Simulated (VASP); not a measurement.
Wanted: the native input for a VASP 6.6.1 run.

| Property | Result |
| --- | --- |
| Task | relaxation of cell and atoms |
| Functional | PBE |
| Potentials or basis | VASP PAW PBE potentials, release 64 (Mg, Cd, S) |
| Cutoff | 600 eV |
| k mesh | 6 × 6 × 10 |
| Occupations | gaussian, width 0.1 eV |
| Spin | no spin polarisation |
| Dipole correction | no |
| Further INCAR settings | ALGO = Normal; EDIFF = 1e-07; IBRION = 2; EDIFFG = -0.01; NSW = 100; ISIF = 3 |

The structure of Mg3CdS2 lies in POSCAR:

```
Mg3CdS2
1.0
    6.6355258572      0.0000000000      0.0000000000
   -3.3177629286      5.7465339598      0.0000000000
    0.0000000000      0.0000000000      3.4973741092
Mg Cd S
3 1 2
Direct
    0.0000000000      0.5000000000      0.5000000000
    0.5000000000      0.5000000000      0.5000000000
    0.5000000000      0.0000000000      0.5000000000
    0.0000000000      0.0000000000      0.0000000000
    0.6666666667      0.3333333333      0.0000000000
    0.3333333333      0.6666666667      0.0000000000
```

The cell was generated, and may not be a known phase.

These files were run (other wordings do the same):

INCAR

```
SYSTEM = Mg3CdS2
  PREC = Accurate
  ENCUT = 600
  EDIFF = 1E-7
  ISMEAR = 0
  SIGMA = 0.1
  LREAL = .FALSE.
  LASPH = .TRUE.
  NELM = 60
  ALGO = Normal
  ISIF = 3
  LWAVE = .FALSE.
  LCHARG = .FALSE.
  GGA = PE
  IBRION = 2
  NSW = 100
  EDIFFG = -0.01
```

KPOINTS

```
regular mesh
0
G
  6 6 10
  0 0 0
```

Potentials or basis: VASP PAW PBE potentials, release 64 (Mg, Cd, S).

Launch:

```console
$ cat potpaw_PBE.64/Mg/POTCAR potpaw_PBE.64/Cd/POTCAR potpaw_PBE.64/S/POTCAR > POTCAR
$ mpirun -np 1 vasp_std > vasp.out
```

Results of the run:

| Property | Result |
| --- | --- |
| Relaxed volume | 22.20 Å³/atom |
| Relaxed cell | a = 6.667 Å, b = 6.667 Å, c = 3.460 Å, α = 90.00°, β = 90.00°, γ = 120.00° |
| Space group after relaxing (to 0.1 Å) | P6/mmm (No. 191) |
| Energy gained by relaxing | 0.7 meV/atom |
| Ionic steps | 5 |
| Pressure after relaxing | 0.0 GPa |
| Band gap on the k mesh | zero (bands 15 and 16 overlap by 1.24 eV) |

It took 4.6 min on 1 thread of Intel(R) Xeon(R) Platinum 8488C (Sapphire Rapids), with other jobs on the host, peak memory 0.37 GiB.
